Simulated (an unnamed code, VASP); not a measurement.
# GaN: VASP beside the unnamed code

```
Ga N
1.0
     0.00000    2.10852    2.10852
     2.10852    0.00000    2.10852
     2.10852    2.10852    0.00000
Ga N
1 1
Cartesian
  2.1085 2.1085 2.1085
  0.0000 0.0000 0.0000
```

Alike in both runs: task single point; functional r2SCAN; k mesh 10 × 10 × 10; no spin polarisation.

|  | VASP | unnamed code |
| --- | --- | --- |
| version | VASP 6.6.1 | unnamed code |
| potentials or method | VASP PAW PBE potentials, release 64 (Ga_d, N_h) | plane waves, PAW |
| plane-wave cutoff (eV) | 1460 | 500 |
| occupations | gaussian, width 0.01 eV | fixed |
| valence electrons in the cell | 18 | 18 |

|  | VASP | unnamed code | unnamed code less VASP |
| --- | --- | --- | --- |
| gap on the k mesh at the Fermi level (eV) | 1.18 | 1.20 | +0.021 |
| pressure (GPa) | 1.0 | 0.0 | -1.04 |

VASP's potentials were made for PBE, not for r2SCAN.

Time and hardware:

- unnamed code: 1 s of wall time on 4 threads of an Arm Neoverse V1, started by `dft run input.yaml --threads 4 --pin off --max-ram 4608MiB --backend cpu --events-out ev --progress --plain --runs-dir out`.

Each run was timed once on a shared host, so it is rough. A time includes anything else that the run computed. The unnamed code was a development build.
